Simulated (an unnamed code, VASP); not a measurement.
InSb3 in VASP and in the unnamed code

The input INCAR:

```
SYSTEM = InSb3
ALGO = Normal ; EDIFF = 1E-7
ENCUT = 520 ; GGA = PE
ISIF = 2 ; ISMEAR = 0
LASPH = .True. ; LCHARG = .False.
LREAL = .False. ; LWAVE = .False.
NBANDS = 22 ; NELM = 80
PREC = Accurate ; SIGMA = 0.15
```

KPOINTS

```
k-points
0
Gamma
  12 12 12
  0 0 0
```

The input POSCAR:

```
InSb3
1.0
    5.4036211236      0.0000000000      0.0000000000
    0.0000000000      5.4036211236      0.0000000000
    0.0000000000      0.0000000000      3.8203601344
In Sb
1 3
Direct
    0.0000000000      0.0000000000      0.0000000000
    0.5000000000      0.0000000000      0.5000000000
    0.0000000000      0.5000000000      0.5000000000
    0.5000000000      0.5000000000      0.0000000000
```

Input for the unnamed code:

```yaml
crystal:
  lattice:
    - [5.4036211236, 0.0, 0.0]
    - [0.0, 5.4036211236, 0.0]
    - [0.0, 0.0, 3.8203601344]
  atoms:
    - { symbol: In, position: [0.0, 0.0, 0.0] }
    - { symbol: Sb, position: [0.5, 0.0, 0.5] }
    - { symbol: Sb, position: [0.0, 0.5, 0.5] }
    - { symbol: Sb, position: [0.5, 0.5, 0.0] }
basis:
  ecutwfc: 420
kpoints:
  mp_grid: { grid: [12, 12, 12] }
hamiltonian:
  xc: pbe
scf:
  occupations: { method: gaussian, width: 0.15 }
output:
  forces: true
  stress: true
  eigenvalues: true
```

Alike in both runs: task single point; functional PBE; k mesh 12 × 12 × 12; occupations gaussian, width 0.15 eV; no spin polarisation.

|  | VASP | unnamed code |
| --- | --- | --- |
| version | VASP 6.6.1 | unnamed code |
| potentials or method | VASP PAW PBE potentials, release 64 (In_d, Sb) | scalar-relativistic, plane waves, PAW |
| plane-wave cutoff (eV) | 520 | 420 |
| valence electrons in the cell | 28 | 58 |

The unnamed code gave:

```
gap on the k mesh at the Fermi level (eV)                     : none
pressure (GPa)                                                : -1.0
traceless stress, the component that is largest in VASP (GPa) : 0.30
```

Which values does VASP return?

gap on the k mesh at the Fermi level (eV): none; pressure (GPa): -1.1; traceless stress, the component that is largest in VASP (GPa): 0.30.

A gap of «none» marks a metal or a gap that the smearing closes. VASP's potentials hold 28 valence electrons a cell and the unnamed code's 58, so a difference there can come from the potentials and not from the codes.

Spin-orbit coupling is off throughout.

Run times:

- unnamed code: 72 s of wall time on 1 thread of an Intel Xeon at 2.5 GHz (Skylake/Cascade Lake), started by `dft run input.yaml --threads 1 --pin off --max-ram 2560MiB --backend cpu --events-out ev --progress --plain --runs-dir out`.

Each run was timed once on a shared host, so it is rough. A time includes anything else that the run computed. The unnamed code was a development build.
